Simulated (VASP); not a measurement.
# Cr (Im-3m) in VASP: a series of runs

Cr is run at these levels: r2SCAN; tasks: single point.

Everything below comes from runs of VASP 6.6.1. Logs are shortened: lines on timing, memory, paths and dates and some standing lists are left out, and cuts for length are marked.

### 1 The cell of the first run

The structure is cubic, space group Im-3m (No. 229). The conventional cell has a = 2.830 Å, b = 2.830 Å, c = 2.830 Å, α = 90.00°, β = 90.00°, γ = 90.00°. Cr (site symmetry m-3m) has 14 Cr at 2.45 to 2.83 Å within 3.2 Å.

### 2 Single point, r2SCAN

POSCAR reads:

```
Cr
1.0
   -1.4149597590      1.4149597590      1.4149597590
    1.4149597590     -1.4149597590      1.4149597590
    1.4149597590      1.4149597590     -1.4149597590
Cr
1
Direct
    0.0000000000      0.0000000000      0.0000000000
```

INCAR.step1 reads:

```
ALGO = Normal ; EDIFF = 1E-5
ENCUT = 770 ; GGA = PE
GGA_COMPAT = False ; ISMEAR = -1
LASPH = True ; LCHARG = False
LREAL = False ; LWAVE = True
NBANDS = 13 ; NELM = 120
PREC = Accurate ; SIGMA = 0.6
```

INCAR.step2 reads:

```
ALGO = Normal ; EDIFF = 1E-6
ENCUT = 770 ; GGA_COMPAT = False
ISIF = 2 ; ISMEAR = -1
ISTART = 1 ; LASPH = True
LCHARG = False ; LMIXTAU = True
LREAL = False ; LWAVE = False
METAGGA = R2SCAN ; NBANDS = 13
NELM = 120 ; PREC = Accurate
SIGMA = 0.6
```

KPOINTS reads:

```
k-points
0
Gamma
  15 15 15
```

Potentials or basis: VASP PAW PBE potentials, release 64 (Cr_sv).

Started as:

```console
$ cat potpaw_PBE.64/Cr_sv/POTCAR > POTCAR
$ cp INCAR.step1 INCAR
$ mpirun -np 1 vasp_std > vasp.out
$ cp INCAR.step2 INCAR
$ mpirun -np 1 vasp_std > vasp.out
```

OUTCAR:

```text
EDIFF = 1E-6
   ENCUT = 770
   ISIF = 2
   ISMEAR = -1
   ISTART = 1
   LASPH = True
   LREAL = False
   METAGGA = R2SCAN
   NELM = 120
   PREC = Accurate

 ion  position               nearest neighbor table
   1  0.000  0.000  0.000-

  LATTYP: Found a body centered cubic cell.
 ALAT       =     2.8299195180

  Lattice vectors:

 A1 = (  -1.4149597590,   1.4149597590,   1.4149597590)
 A2 = (   1.4149597590,  -1.4149597590,   1.4149597590)
 A3 = (   1.4149597590,   1.4149597590,  -1.4149597590)

Analysis of symmetry for initial positions (statically):
=====================================================================
 Subroutine PRICEL returns:
 Original cell was already a primitive cell.

 Routine SETGRP: Setting up the symmetry group for a
 body centered cubic supercell.

 Subroutine GETGRP returns: Found 48 space group operations
 (whereof 48 operations were pure point group operations)
 out of a pool of 48 trial point group operations.

The static configuration has the point symmetry O_h .

Analysis of symmetry for dynamics (positions and initial velocities):
=====================================================================
 Subroutine PRICEL returns:
 Original cell was already a primitive cell.

 Routine SETGRP: Setting up the symmetry group for a
 body centered cubic supercell.

 Subroutine GETGRP returns: Found 48 space group operations
 (whereof 48 operations were pure point group operations)
 out of a pool of 48 trial point group operations.

The dynamic configuration has the point symmetry O_h .

 Subroutine INISYM returns: Found 48 space group operations
 (whereof 48 operations are pure point group operations),
 and found     1 'primitive' translations

----------------------------------------------------------------------------------------

                                     Primitive cell

  volume of cell :      11.3316

  direct lattice vectors                    reciprocal lattice vectors
    -1.414959759  1.414959759  1.414959759     0.000000000  0.353366940  0.353366940
     1.414959759 -1.414959759  1.414959759     0.353366940  0.000000000  0.353366940
     1.414959759  1.414959759 -1.414959759     0.353366940  0.353366940  0.000000000

  length of vectors
     2.450782193  2.450782193  2.450782193     0.499736319  0.499736319  0.499736319

  position of ions in fractional coordinates (direct lattice)
     0.000000000  0.000000000  0.000000000

  ion indices of the primitive-cell ions
   primitive index   ion index
                 1           1

----------------------------------------------------------------------------------------

 KPOINTS: k-points

Automatic generation of k-mesh.
 Grid dimensions read from file:
 generate k-points for:   15   15   15

 Generating k-lattice:

  Cartesian coordinates                     Fractional coordinates (reciprocal lattice)
     0.000000000  0.023557796  0.023557796     0.066666667  0.000000000  0.000000000
     0.023557796  0.000000000  0.023557796     0.000000000  0.066666667  0.000000000
     0.023557796  0.023557796  0.000000000     0.000000000  0.000000000  0.066666667

  Length of vectors
     0.033315755  0.033315755  0.033315755

  Shift w.r.t. Gamma in fractional coordinates (k-lattice)
     0.000000000  0.000000000  0.000000000

 Subroutine IBZKPT returns following result:
 ===========================================

 Found    120 irreducible k-points:

 Following reciprocal coordinates:
            Coordinates               Weight
  0.000000  0.000000  0.000000      1.000000
  0.066667  0.000000  0.000000     12.000000
  0.133333  0.000000  0.000000     12.000000
  0.200000  0.000000  0.000000     12.000000
  0.266667  0.000000  0.000000     12.000000
  0.333333  0.000000  0.000000     12.000000
[... 16 lines left out ...]
  0.333333  0.200000 -0.000000     48.000000
  0.400000  0.200000  0.000000     24.000000
 [... further k-points ...]
   k-points           NKPTS =    120   k-points in BZ     NKDIM =    120   number of bands    NBANDS=     13
   number of dos      NEDOS =    301   number of ions     NIONS =      1
   total plane-waves  NPLWV =  13824
   dimension x,y,z NGX =    24 NGY =   24 NGZ =   24
   dimension x,y,z NGXF=    48 NGYF=   48 NGZF=   48
   ions per type =               1
   NGX,Y,Z   is equivalent  to a cutoff of  16.28, 16.28, 16.28 a.u.
   NGXF,Y,Z  is equivalent  to a cutoff of  32.56, 32.56, 32.56 a.u.
 SYSTEM =  unknown system
   PREC   = accura    normal or accurate (medium, high low for compatibility)
   ISTART =      1    job   : 0-new  1-cont  2-samecut
   ICHARG =      0    charge: 1-file 2-atom 10-const
   ISPIN  =      1    spin polarized calculation?
   LNONCOLLINEAR =      F non collinear calculations
   LSORBIT =      F    spin-orbit coupling
   LASPH  =      T    aspherical Exc in radial PAW
   ENCUT  =  770.0 eV  56.59 Ry    7.52 a.u.   5.55  5.55  5.55*2*pi/ulx,y,z
   NELM   =    120;   NELMIN=  2; NELMDL=  0     # of ELM steps
   EDIFF  = 0.1E-05   stopping-criterion for ELM
   LREAL  =      F    real-space projection
   EDIFFG = 0.1E-04   stopping-criterion for IOM
   NSW    =      0    number of steps for IOM
   IBRION =     -1    ionic relax: 0-MD 1-quasi-New 2-CG
   NFREE  =      0    steps in history (QN), initial steepest desc. (CG)
   ISIF   =      2    stress and relaxation
   ISYM   =      2    0-nonsym 1-usesym 2-fastsym
   POTIM  = 0.5000    time-step for ionic-motion
   TEBEG  =    0.0;   TEEND  =   0.0 temperature during run
   PSTRESS=    0.0 pullay stress
   NELECT =      14.0000    total number of electrons
   NUPDOWN=      -1.0000    fix difference up-down
   EMIN   =  10.00;   EMAX   =-10.00  energy-range for DOS
   EFERMI =   0.00;   METHOD = LEGACY
   ISMEAR =    -1;   SIGMA  =   0.60  broadening in eV -4-tet -1-fermi 0-gaus
   EFERMI_NEDOS =   21; number of points for ismear=-14 and -15
   IALGO  =     38    algorithm
   IMIX   =      4    mixing-type and parameters
     AMIX     =   0.40;   BMIX     =  1.00
     AMIX_MAG =   1.60;   BMIX_MAG =  1.00
  volume/ion in A,a.u.               =      11.33        76.47
  Fermi-wavevector in a.u.,A,eV,Ry     =   1.756656  3.319599 41.985413  3.085841
  Thomas-Fermi vector in A             =   2.826163
   LORBIT       =      0    0 simple, 1 ext, 2 COOP (PROOUT), +10 PAW based schemes
   METAGGA = R2SCAN    functional components
   LHFCALC =     F    Hartree Fock is set to
   AEXX    =    0.0000 exact exchange contribution
   IVDW    =     0    specifies the selected vdW correction
   LEPSILON=     F    determine dielectric tensor
   LRPA    =     F    only Hartree local field effects (RPA)
 non-spin polarized calculation
  energy-cutoff  :      770.00
  volume of cell :       11.33
 maximum number of plane-waves:       567
   NGX = 11   NGY = 11   NGZ = 11

 number of electron      13.9999995 magnetization

 Free energy of the ion-electron system (eV)
  ---------------------------------------------------
  ext. energy  EPLUGINS =         0.00000000
  ---------------------------------------------------
  free energy    TOTEN  =       -15.44381074 eV

  energy without entropy =      -14.07175890  energy(sigma->0) =      -14.75778482

 E-fermi :  14.2078     XC(G=0): -15.0322

 val. band max:       14.2017378543   @ k =   0.4000   0.0667   0.0667
 cond. band min:      14.2141355330   @ k =  -0.3333   0.3333   0.2667
 fundamental gap:      0.0123976787
 Fermi energy:        14.2078056572

 k-point     1 :       0.0000    0.0000    0.0000
  band No.  band energies     occupation
      1     -60.3302      2.00000
      2     -29.8378      2.00000
      3     -29.8378      2.00000
      4     -29.8378      2.00000
      5       5.7635      2.00000
      6      13.4239      1.57383
      7      13.4239      1.57383
      8      13.4239      1.57383
      9      15.8154      0.12841
     10      15.8154      0.12841
     11      37.6063      0.00000
     12      37.6063      0.00000
     13      37.6063      0.00000

 k-point     2 :       0.0667    0.0000    0.0000
  band No.  band energies     occupation
      1     -60.3202      2.00000
      2     -29.8842      2.00000
      3     -29.8519      2.00000
      4     -29.8381      2.00000
      5       5.9707      2.00000
      6      13.3407      1.61853
      7      13.4076      1.58289
      8      13.5655      1.48940
      9      15.7209      0.14868
     10      15.8207      0.12735
     11      37.0910      0.00000
     12      37.5354      0.00000
     13      37.7413      0.00000

 k-point     3 :       0.1333    0.0000    0.0000
  band No.  band energies     occupation
      1     -60.2919      2.00000
      2     -30.0144      2.00000
      3     -29.8916      2.00000
      4     -29.8391      2.00000
      5       6.5668      1.99999
      6      13.1109      1.72307
      7      13.3284      1.62479
      8      13.9767      1.19027
      9      15.5223      0.20114
     10      15.8406      0.12345
     11      35.7128      0.00000
     12      37.1307      0.00000
     13      38.1008      0.00000
[... 305 lines left out ...]
 k-point    23 :       0.3333    0.2000   -0.0000
  band No.  band energies     occupation
      1     -60.0859      2.00000
      2     -30.7219      2.00000
      3     -30.2770      2.00000
      4     -29.9378      2.00000
      5      10.5245      1.99569
      6      11.8272      1.96287
      7      12.9006      1.79662
      8      15.6254      0.17212
      9      16.3408      0.05557
     10      19.6384      0.00023
     11      25.8160      0.00000
     12      29.1827      0.00000
     13      35.5080      0.00000

 k-point    24 :       0.4000    0.2000    0.0000
  band No.  band energies     occupation
      1     -60.0776      2.00000
      2     -30.7387      2.00000
      3     -30.3049      2.00000
      4     -29.9398      2.00000
      5      10.5127      1.99578
      6      11.8155      1.96357
      7      13.0612      1.74226
      8      15.6972      0.15421
      9      16.3785      0.05228
     10      20.3464      0.00007
     11      24.7796      0.00000
     12      28.9594      0.00000
     13      35.2689      0.00000

 [... further k-points ...]

------------------------ aborting loop because EDIFF is reached ----------------------------------------

  FORCE on cell =-STRESS in cart. coord.  units (eV):
  Direction    XX          YY          ZZ          XY          YZ          ZX
  --------------------------------------------------------------------------------------
  -------------------------------------------------------------------------------------
  Total        0.7871731      0.7871731      0.7871731     -0.0000000     -0.0000000      0.0000000
  in kB      111.2983047    111.2983047    111.2983047     -0.0000000     -0.0000000      0.0000000
  external PRESSURE =     111.2983047 kB  Pullay stress =       0.0000000 kB

 VOLUME and BASIS-vectors are now :
 -----------------------------------------------------------------------------
  energy-cutoff  :      770.00
  volume of cell :       11.33
      direct lattice vectors                 reciprocal lattice vectors
    -1.414959759  1.414959759  1.414959759     0.000000000  0.353366940  0.353366940
     1.414959759 -1.414959759  1.414959759     0.353366940  0.000000000  0.353366940
     1.414959759  1.414959759 -1.414959759     0.353366940  0.353366940  0.000000000

 POSITION                                       TOTAL-FORCE (eV/Angst)
 -----------------------------------------------------------------------------------
      0.00000      0.00000      0.00000         0.000000      0.000000      0.000000
 -----------------------------------------------------------------------------------
    total drift:                                0.000000      0.000000     -0.000000

  FREE ENERGIE OF THE ION-ELECTRON SYSTEM (eV)
  ---------------------------------------------------
  free  energy   TOTEN  =       -15.4438107405 eV

  energy  without entropy=      -14.0717589047  energy(sigma->0) =      -14.75778482
```

It took 89 s on 1 thread of Intel Xeon Platinum 8259CL at 2.50GHz (Skylake/Cascade Lake), shared host; peak memory 0.16 GiB.

Results:

```yaml
Free_energy: -15.4438 eV
Pressure: 11.1 GPa
Band_gap_on_the_k_mesh: zero (bands 7 and 8 overlap by 3.46 eV)
```

Levels at points of the mesh, in eV from the Fermi level:
| k point | band 4 | band 5 | band 6 | band 7 | band 8 | band 9 | band 10 | band 11 |
| --- | --- | --- | --- | --- | --- | --- | --- | --- |
| (0.00, 0.00, 0.00) | -44.05 | -8.44 | -0.78 | -0.78 | -0.78 | 1.61 | 1.61 | 23.40 |

Caveat: the cell stands under pressure; so wide a smearing shifts energies and pressures; the PAW data sets were made with another functional, which shifts forces and pressure a little; the run has no spin polarisation.

### 3 Single point, r2SCAN

POSCAR is that of step 2.

INCAR.step1 reads:

```
ALGO = Normal
EDIFF = 1E-5
ENCUT = 550
GGA = PE
GGA_COMPAT = False
ISMEAR = -1
LASPH = True
LCHARG = False
LREAL = False
LWAVE = True
NBANDS = 12
NELM = 120
PREC = Accurate
SIGMA = 0.1
```

INCAR.step2 reads:

```
ALGO = Normal
EDIFF = 1E-6
ENCUT = 550
GGA_COMPAT = False
ISIF = 2
ISMEAR = -1
ISTART = 1
LASPH = True
LCHARG = False
LMIXTAU = True
LREAL = False
LWAVE = False
METAGGA = R2SCAN
NBANDS = 12
NELM = 120
PREC = Accurate
SIGMA = 0.1
```

KPOINTS reads:

```
k-points
0
Gamma
  2 2 2
```

Potentials or basis: VASP PAW PBE potentials, release 64 (Cr_pv).

Started as:

```console
$ cat potpaw_PBE.64/Cr_pv/POTCAR > POTCAR
$ cp INCAR.step1 INCAR
$ mpirun -np 1 vasp_std > vasp.out
$ cp INCAR.step2 INCAR
$ mpirun -np 1 vasp_std > vasp.out
```

Run time: 19 s. Hardware: 1 thread of Intel Xeon 8259CL, shared host; peak memory 0.09 GiB.

The run converged. Its results:

```
Free energy            : -13.5488 eV
Pressure               : 13.9 GPa
Band gap on the k mesh : zero (bands 6 and 7 overlap by 3.53 eV)
```

Levels at points of the mesh, in eV from the Fermi level:
```csv
k point,band 2,band 3,band 4,band 5,band 6,band 7,band 8,band 9,band 10,band 11
"(0.00, 0.00, 0.00)",-45.64,-45.64,-9.55,-2.26,-2.26,-2.26,0.18,0.18,1.90,22.29
"(0.50, 0.00, 0.00)",-45.96,-45.65,-5.91,-3.90,-0.06,0.09,0.53,1.67,1.83,9.37
"(0.50, 0.50, 0.50)",-46.33,-46.33,-5.65,-5.65,1.27,1.27,1.27,1.83,10.05,10.05
```

Caveat: the k points lie up to 1.57 Å⁻¹ apart, too coarse for converged energies and pressures of a metal; the PAW data sets were made with another functional, which shifts forces and pressure a little; the run has no spin polarisation.

### 4 Single point, r2SCAN

POSCAR is that of step 3.

INCAR.step1 reads:

```
PREC = Accurate ; ENCUT = 550
ISMEAR = -1 ; SIGMA = 0.1
LREAL = False ; LASPH = True
NELM = 120 ; NBANDS = 12
GGA = PE ; ALGO = Normal
EDIFF = 1E-5 ; LWAVE = True
LCHARG = False ; GGA_COMPAT = False
```

INCAR.step2 reads:

```
PREC = Accurate ; ENCUT = 550
EDIFF = 1E-6 ; ISMEAR = -1
SIGMA = 0.1 ; LREAL = False
LASPH = True ; NELM = 120
ALGO = Normal ; ISIF = 2
LWAVE = False ; LCHARG = True
METAGGA = R2SCAN ; LMIXTAU = True
LELF = True ; LVHAR = True
NBANDS = 12 ; ISTART = 1
GGA_COMPAT = False
```

KPOINTS reads:

```
Automatic mesh
0
Gamma
  4 4 4
```

Started as:

```console
$ cat potpaw_PBE.64/Cr_pv/POTCAR > POTCAR
$ cp INCAR.step1 INCAR
$ mpirun -np 1 vasp_std > vasp.out
$ cp INCAR.step2 INCAR
$ mpirun -np 1 vasp_std > vasp.out
```

Run time: 23 s. Hardware: 1 thread of Intel Xeon 8259CL, shared host; peak memory 0.09 GiB.

The run converged. Its results:

| Item | Value |
| --- | --- |
| Free energy | -14.7737 eV |
| Pressure | -1.1 GPa |
| Band gap on the k mesh | zero (bands 6 and 7 overlap by 3.58 eV) |

Levels at points of the mesh, in eV from the Fermi level:
| k point | band 4 | band 5 | band 6 | band 7 | band 8 | band 9 |
| --- | --- | --- | --- | --- | --- | --- |
| (0.00, 0.00, 0.00) | -8.57 | -0.97 | -0.97 | -0.97 | 1.52 | 1.52 |
| (0.50, 0.00, 0.00) | -4.79 | -2.66 | 0.92 | 1.43 | 1.89 | 3.03 |
| (0.50, 0.50, 0.50) | -4.52 | -4.52 | 2.62 | 2.62 | 2.62 | 3.37 |

Caveat: the k points lie up to 0.78 Å⁻¹ apart, too coarse for converged energies and pressures of a metal; the PAW data sets were made with another functional, which shifts forces and pressure a little; the run has no spin polarisation. Spin polarisation is off, so any magnetic state and its effect on volume and gap are missing.

(Continued in part 2 of 2.)

The gap in the log of VASP goes by the Fermi energy; the results here count the filled bands.